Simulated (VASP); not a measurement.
# Cr (P6_3/mmc) in VASP: a series of runs

Cr is run at these levels: LDA; tasks: single point.

All numbers are computed with VASP 6.6.1; they aren't measurements. Logs are shortened: lines on timing, memory, paths and dates and some standing lists are left out, and cuts for length are marked.

### 1 The cell of the first run

Symmetry: P6_3/mmc, No. 194, hexagonal system. The conventional cell has a = 2.403 Å, b = 2.403 Å, c = 4.287 Å, α = 90.00°, β = 90.00°, γ = 120.00°. Cr (site symmetry -6m2) has 12 Cr at 2.40 to 2.55 Å within 3.2 Å.

### 2 Single point, LDA (volume scaled by 0.96)

The input, INCAR:

```
SYSTEM = Cr
PREC     = Accurate       ! precision mode
ENCUT    = 520            ! plane-wave cutoff, eV
EDIFF    = 1E-6           ! SCF threshold, eV
ISMEAR   = -1             ! smearing method
SIGMA    = 0.1            ! smearing width, eV
LREAL    = .False.        ! projectors in reciprocal space
LASPH    = .True.         ! aspherical terms in the spheres
NELM     = 80             ! most SCF steps
ALGO     = Normal         ! electronic algorithm
ISIF     = 2              ! what is computed and relaxed
LWAVE    = .False.        ! write WAVECAR
LCHARG   = .False.        ! write CHGCAR
GGA      = CA             ! functional
NBANDS   = 19             ! bands
```

The input, KPOINTS:

```
regular mesh
0
Gamma
  17 17 8
  0 0 0
```

The input, POSCAR:

```
Cr
1.0
    2.4030851793      0.0000000000      0.0000000000
   -1.2015425897      2.0811328127      0.0000000000
    0.0000000000      0.0000000000      4.2866676921
Cr
2
Direct
    0.3333333333      0.6666666667      0.2500000000
    0.6666666667      0.3333333333      0.7500000000
```

Potentials or basis: VASP PAW LDA potentials, release 64 (Cr_pv).

The run is started by

```
$ cat potpaw_LDA.64/Cr_pv/POTCAR > POTCAR
$ mpirun -np 1 vasp_std > vasp.out
```

OUTCAR:

```text
SYSTEM = Cr
   PREC = Accurate
   ENCUT = 520
   EDIFF = 1E-6
   ISMEAR = -1
   LREAL = .False.
   LASPH = .True.
   NELM = 80
   ISIF = 2
   GGA = CA

 ion  position               nearest neighbor table
   1  0.333  0.667  0.250-   2 2.55   2 2.55   2 2.55   2 2.55   2 2.55   2 2.55
   2  0.667  0.333  0.750-   1 2.55   1 2.55   1 2.55   1 2.55   1 2.55   1 2.55

  LATTYP: Found a hexagonal cell.
 ALAT       =     2.4030851793
 C/A-ratio  =     1.7838184551

  Lattice vectors:

 A1 = (   2.4030851793,   0.0000000000,   0.0000000000)
 A2 = (  -1.2015425897,   2.0811328127,   0.0000000000)
 A3 = (   0.0000000000,   0.0000000000,   4.2866676921)

Analysis of symmetry for initial positions (statically):
=====================================================================
 Subroutine PRICEL returns:
 Original cell was already a primitive cell.

 Routine SETGRP: Setting up the symmetry group for a
 hexagonal supercell.

 Subroutine GETGRP returns: Found 24 space group operations
 (whereof 12 operations were pure point group operations)
 out of a pool of 24 trial point group operations.

The static configuration has the point symmetry D_3d.
 The point group associated with its full space group is D_6h.

Analysis of symmetry for dynamics (positions and initial velocities):
=====================================================================
 Subroutine PRICEL returns:
 Original cell was already a primitive cell.

 Routine SETGRP: Setting up the symmetry group for a
 hexagonal supercell.

 Subroutine GETGRP returns: Found 24 space group operations
 (whereof 12 operations were pure point group operations)
 out of a pool of 24 trial point group operations.

The dynamic configuration has the point symmetry D_3d.
 The point group associated with its full space group is D_6h.

 Subroutine INISYM returns: Found 24 space group operations
 (whereof 12 operations are pure point group operations),
 and found     1 'primitive' translations

----------------------------------------------------------------------------------------

                                     Primitive cell

  volume of cell :      21.4382

  direct lattice vectors                    reciprocal lattice vectors
     2.403085179  0.000000000  0.000000000     0.416131733  0.240253768  0.000000000
[... 76 lines left out ...]
 SYSTEM =  Cr
   PREC   = accura    normal or accurate (medium, high low for compatibility)
   ISTART =      0    job   : 0-new  1-cont  2-samecut
   ICHARG =      2    charge: 1-file 2-atom 10-const
   ISPIN  =      1    spin polarized calculation?
   LNONCOLLINEAR =      F non collinear calculations
   LSORBIT =      F    spin-orbit coupling
   LASPH  =      T    aspherical Exc in radial PAW
   ENCUT  =  520.0 eV  38.22 Ry    6.18 a.u.   4.47  4.47  7.97*2*pi/ulx,y,z
   NELM   =     80;   NELMIN=  2; NELMDL= -5     # of ELM steps
   EDIFF  = 0.1E-05   stopping-criterion for ELM
   LREAL  =      F    real-space projection
   EDIFFG = 0.1E-04   stopping-criterion for IOM
   NSW    =      0    number of steps for IOM
   IBRION =     -1    ionic relax: 0-MD 1-quasi-New 2-CG
   NFREE  =      0    steps in history (QN), initial steepest desc. (CG)
   ISIF   =      2    stress and relaxation
   ISYM   =      2    0-nonsym 1-usesym 2-fastsym
   POTIM  = 0.5000    time-step for ionic-motion
   TEBEG  =    0.0;   TEEND  =   0.0 temperature during run
   PSTRESS=    0.0 pullay stress
   NELECT =      24.0000    total number of electrons
   NUPDOWN=      -1.0000    fix difference up-down
   EMIN   =  10.00;   EMAX   =-10.00  energy-range for DOS
   EFERMI =   0.00;   METHOD = LEGACY
   ISMEAR =    -1;   SIGMA  =   0.10  broadening in eV -4-tet -1-fermi 0-gaus
   EFERMI_NEDOS =   21; number of points for ismear=-14 and -15
   IALGO  =     38    algorithm
   IMIX   =      4    mixing-type and parameters
     AMIX     =   0.40;   BMIX     =  1.00
     AMIX_MAG =   1.60;   BMIX_MAG =  1.00
  volume/ion in A,a.u.               =      10.72        72.34
  Fermi-wavevector in a.u.,A,eV,Ry     =   1.699870  3.212288 39.314813  2.889557
  Thomas-Fermi vector in A             =   2.780108
   LORBIT       =      0    0 simple, 1 ext, 2 COOP (PROOUT), +10 PAW based schemes
   GGA     = CA    functional components
   LHFCALC =     F    Hartree Fock is set to
   AEXX    =    0.0000 exact exchange contribution
   IVDW    =     0    specifies the selected vdW correction
   LEPSILON=     F    determine dielectric tensor
   LRPA    =     F    only Hartree local field effects (RPA)
 non-spin polarized calculation
  energy-cutoff  :      520.00
  volume of cell :       21.44
 maximum number of plane-waves:       604
 NGX is ok and might be reduce to    18
   NGX =  9   NGY =  9   NGZ = 15

 number of electron      24.0000007 magnetization

 Free energy of the ion-electron system (eV)
  ---------------------------------------------------
  ext. energy  EPLUGINS =         0.00000000
  ---------------------------------------------------
  free energy    TOTEN  =       -20.43127753 eV

  energy without entropy =      -20.33324390  energy(sigma->0) =      -20.38226071

 E-fermi :  11.7111     XC(G=0): -14.4216

 val. band max:       11.7079761353   @ k =   0.0588   0.0000   0.1250
 cond. band min:      11.7258635639   @ k =   0.2941   0.0588   0.2500
 fundamental gap:      0.0178874286
 Fermi energy:        11.7111065979

 k-point     1 :       0.0000    0.0000    0.0000
  band No.  band energies     occupation
      1     -31.2936      2.00000
      2     -30.3127      2.00000
      3     -30.1442      2.00000
      4     -30.1442      2.00000
      5     -30.0524      2.00000
      6     -30.0524      2.00000
[... 505 lines left out ...]
      6     -30.2967      2.00000
[... 11 lines left out ...]
     18      17.5271      0.00000
     19      17.5287      0.00000

 [... further k-points ...]
[... 5 lines left out ...]
  --------------------------------------------------------------------------------------
  -------------------------------------------------------------------------------------
  Total        1.7135205      1.7135205      1.5483399     -0.0000000     -0.0000000      0.0000000
  in kB      128.0592940    128.0592940    115.7145852     -0.0000000     -0.0000000      0.0000000
  external PRESSURE =     123.9443910 kB  Pullay stress =       0.0000000 kB

 VOLUME and BASIS-vectors are now :
 -----------------------------------------------------------------------------
  energy-cutoff  :      520.00
  volume of cell :       21.44
      direct lattice vectors                 reciprocal lattice vectors
     2.403085179  0.000000000  0.000000000     0.416131733  0.240253768  0.000000000
    -1.201542590  2.081132813  0.000000000     0.000000000  0.480507536  0.000000000
     0.000000000  0.000000000  4.286667692     0.000000000  0.000000000  0.233281437

 POSITION                                       TOTAL-FORCE (eV/Angst)
 -----------------------------------------------------------------------------------
     -0.00000      1.38742      1.07167         0.000000      0.000000      0.000000
      1.20154      0.69371      3.21500        -0.000000     -0.000000      0.000000
 -----------------------------------------------------------------------------------
    total drift:                                0.000000     -0.000000      0.000000

  FREE ENERGIE OF THE ION-ELECTRON SYSTEM (eV)
  ---------------------------------------------------
  free  energy   TOTEN  =       -20.4312775294 eV

  energy  without entropy=      -20.3332438981  energy(sigma->0) =      -20.38226071
```

OSZICAR:

```text
N       E                     dE             d eps       ncg     rms          rms(c)
DAV:   1     0.238777291004E+03    0.23878E+03   -0.14485E+04  6310   0.163E+03
DAV:   2    -0.152752215345E+02   -0.25405E+03   -0.24857E+03  6381   0.444E+02
DAV:   3    -0.232244845560E+02   -0.79493E+01   -0.78527E+01  6590   0.943E+01
DAV:   4    -0.233410065448E+02   -0.11652E+00   -0.11630E+00  9010   0.100E+01
DAV:   5    -0.233425984214E+02   -0.15919E-02   -0.15862E-02  6542   0.117E+00    0.164E+01
DAV:   6    -0.204995957267E+02    0.28430E+01   -0.13399E+01  6411   0.415E+01    0.163E+00
DAV:   7    -0.204583863555E+02    0.41209E-01   -0.22376E-01  6695   0.450E+00    0.928E-01
DAV:   8    -0.204316679311E+02    0.26718E-01   -0.18085E-02  8678   0.160E+00    0.216E-01
DAV:   9    -0.204313455478E+02    0.32238E-03   -0.28035E-03  6921   0.455E-01    0.818E-02
DAV:  10    -0.204312730802E+02    0.72468E-04   -0.35392E-04  6991   0.198E-01    0.194E-02
DAV:  11    -0.204312774183E+02   -0.43381E-05   -0.18014E-05  8257   0.378E-02    0.604E-03
DAV:  12    -0.204312775294E+02   -0.11105E-06   -0.16058E-06  4304   0.145E-02
   1 F= -.20431278E+02 E0= -.20382261E+02  d E =-.980336E-01
```

It took 32 s on 1 thread of Intel Xeon Platinum 8488C (Sapphire Rapids), shared host; peak memory 0.16 GiB.

What came out:

```yaml
Free_energy: -20.4313 eV
Pressure: 12.4 GPa
Band_gap_on_the_k_mesh: zero (band 12 reaches 12.76 eV, above the bottom of band 13 at 11.28 eV)
```

Caveat: the cell differs from its parent crystal (volume scaled by 0.96); the run has no spin polarisation. Spin polarisation is off, so any magnetic state and its effect on volume and gap are missing.

### 3 Single point, LDA

This run uses another cell than the first one, of 11.17 Å³/atom, 1.042 times its volume.

The input, INCAR:

```
  PREC = Accurate
  ENCUT = 520
  EDIFF = 1E-6
  ISMEAR = -1
  SIGMA = 0.1
  LREAL = F
  LASPH = T
  NELM = 100
  ALGO = Normal
  ISIF = 2
  LWAVE = F
  LCHARG = F
  NBANDS = 19
```

The input, KPOINTS:

```
Automatic mesh
0
Gamma
  17 17 8
```

The input, POSCAR:

```
Cr
1.0
    2.4360082455      0.0000000000      0.0000000000
   -1.2180041228      2.1096450244      0.0000000000
    0.0000000000      0.0000000000      4.3453964652
Cr
2
Direct
    0.3333333333      0.6666666667      0.2500000000
    0.6666666667      0.3333333333      0.7500000000
```

Potentials or basis: VASP PAW LDA potentials, release 64 (Cr_pv).

The run is started by

```
$ cat potpaw_LDA.64/Cr_pv/POTCAR > POTCAR
$ mpirun -np 1 vasp_std > vasp.out
```

Wall time 33 s (1 thread of Intel Xeon Platinum 8488C (Sapphire Rapids), shared host); peak memory 0.16 GiB.

The run converged. Its results:

```
Free energy            : -20.4654 eV
Pressure               : 0.1 GPa
Band gap on the k mesh : zero (band 12 reaches 12.10 eV, above the bottom of band 13 at 10.71 eV)
```

Levels at points of the mesh, in eV from the Fermi level:
| k point | band 10 | band 11 | band 12 | band 13 | band 14 | band 15 |
| --- | --- | --- | --- | --- | --- | --- |
| (0.00, 0.00, 0.00) | -0.41 | -0.41 | -0.04 | -0.04 | -0.02 | 1.11 |
| (0.00, 0.00, 0.50) | -1.69 | -0.39 | -0.39 | -0.39 | -0.39 | 1.93 |

Caveat: the run has no spin polarisation.

### 4 Single point, LDA (volume scaled by 1.04)

The input, INCAR:

```
PREC     = Accurate       # precision mode
ENCUT    = 520            # plane-wave cutoff, eV
EDIFF    = 1E-7           # SCF threshold, eV
ISMEAR   = -1             # smearing method
SIGMA    = 0.1            # smearing width, eV
LREAL    = False          # projectors in reciprocal space
LASPH    = True           # aspherical terms in the spheres
NELM     = 80             # most SCF steps
ALGO     = Normal         # electronic algorithm
ISIF     = 2              # what is computed and relaxed
LWAVE    = False          # write WAVECAR
LCHARG   = False          # write CHGCAR
GGA      = CA             # functional
NBANDS   = 19             # bands
```

The input, KPOINTS:

```
regular mesh
0
Gamma
  17 17 8
```

The input, POSCAR:

```
Cr
1.0
    2.4680646617      0.0000000000      0.0000000000
   -1.2340323309      2.1374066952      0.0000000000
    0.0000000000      0.0000000000      4.4025792920
Cr
2
Direct
    0.3333333333      0.6666666667      0.2500000000
    0.6666666667      0.3333333333      0.7500000000
```

The run is started by

```
$ cat potpaw_LDA.64/Cr_pv/POTCAR > POTCAR
$ mpirun -np 1 vasp_std > vasp.out
```

Run time: 44 s. Hardware: 1 thread of Intel Xeon Platinum 8488C (Sapphire Rapids), shared host; peak memory 0.17 GiB.

Results (log left out):

| Item | Value |
| --- | --- |
| Free energy | -20.4378 eV |
| Pressure | -9.9 GPa |
| Band gap on the k mesh | zero (band 12 reaches 11.49 eV, above the bottom of band 13 at 10.18 eV) |

Stress tensor (GPa, compression positive):
```
-10.19   0.00   0.00
  0.00 -10.19   0.00
  0.00   0.00  -9.18
```

Levels at points of the mesh, in eV from the Fermi level:
```csv
k point,band 8,band 9,band 10,band 11,band 12,band 13,band 14,band 15,band 16,band 17
"(0.00, 0.00, 0.00)",-4.12,-1.22,-0.38,-0.38,-0.08,-0.03,-0.03,1.06,1.06,2.24
"(0.00, 0.00, 0.50)",-5.59,-1.61,-1.61,-0.36,-0.36,-0.36,-0.36,1.83,1.83,1.83
```

Caveat: the cell differs from its parent crystal (volume scaled by 1.04); the run has no spin polarisation. Spin polarisation is off, so any magnetic state and its effect on volume and gap are missing.

### 5 Summary

| cell | gap on the mesh (eV) | pressure (GPa) |
| --- | --- | --- |
| a = 2.403, b = 2.403, c = 4.287 Å, angles 90.0, 90.0, 120.0°, 2 atoms | none | 12.4 |
| a = 2.436, b = 2.436, c = 4.345 Å, angles 90.0, 90.0, 120.0°, 2 atoms | none | 0.1 |
| a = 2.468, b = 2.468, c = 4.403 Å, angles 90.0, 90.0, 120.0°, 2 atoms | none | -9.9 |

Alike in all rows: task single point; level LDA; potentials or basis VASP PAW LDA potentials, release 64 (Cr_pv); no spin polarisation; k mesh 17 × 17 × 8; cutoff (eV) 520; smearing fermi-dirac 0.1 eV.

Caveats: the run has no spin polarisation.

Total energies depend on the potentials used, so only differences within one code and one set of settings carry meaning.
